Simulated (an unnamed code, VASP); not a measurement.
# Two plane-wave programs on W

```
W
1.0
    -1.58418    1.59607    1.59607
     1.58418   -1.57230    1.57230
     1.58418    1.57230   -1.57230
W
1
Direct
  0.00000 0.00000 0.00000
```

Change from the starting cell: strain +0.0150 x Voigt [0, 0, 0, 1, 0, 0], atoms carried along.

Alike in both runs: task single point; functional r2SCAN; k mesh 26 × 26 × 26; occupations gaussian, width 0.15 eV; no spin polarisation.

```csv
,VASP,unnamed code
version,VASP 6.6.1,unnamed code
potentials or method,"VASP PAW PBE potentials, release 64 (W_sv)","scalar-relativistic, plane waves, PAW"
plane-wave cutoff (eV),520,500
valence electrons in the cell,14,14
```

```csv
,VASP,unnamed code,unnamed code less VASP
gap on the k mesh at the Fermi level (eV),none,none,-
pressure (GPa),1.4,0.2,-1.24
"traceless stress, the component that is largest in VASP (GPa)",-2.31,-2.27,+0.043
```

VASP's potentials were made for PBE, not for r2SCAN. A gap of «none» marks a metal or a gap that the smearing closes. With one functional, cell and mesh, what is left measures potentials, basis and numerics.

Neither program's run includes spin-orbit coupling.

Cost of the runs:

- unnamed code: 129 s of wall time on 1 thread of an Intel Xeon at 2.5 GHz (Skylake/Cascade Lake), started by `dft run input.yaml --threads 1 --pin off --max-ram 2560MiB --backend cpu --events-out ev --progress --plain --runs-dir out`.

Each run was timed once on a shared host, so it is rough. A time includes anything else that the run computed. The unnamed code was a development build. These times show the scale of the cost.
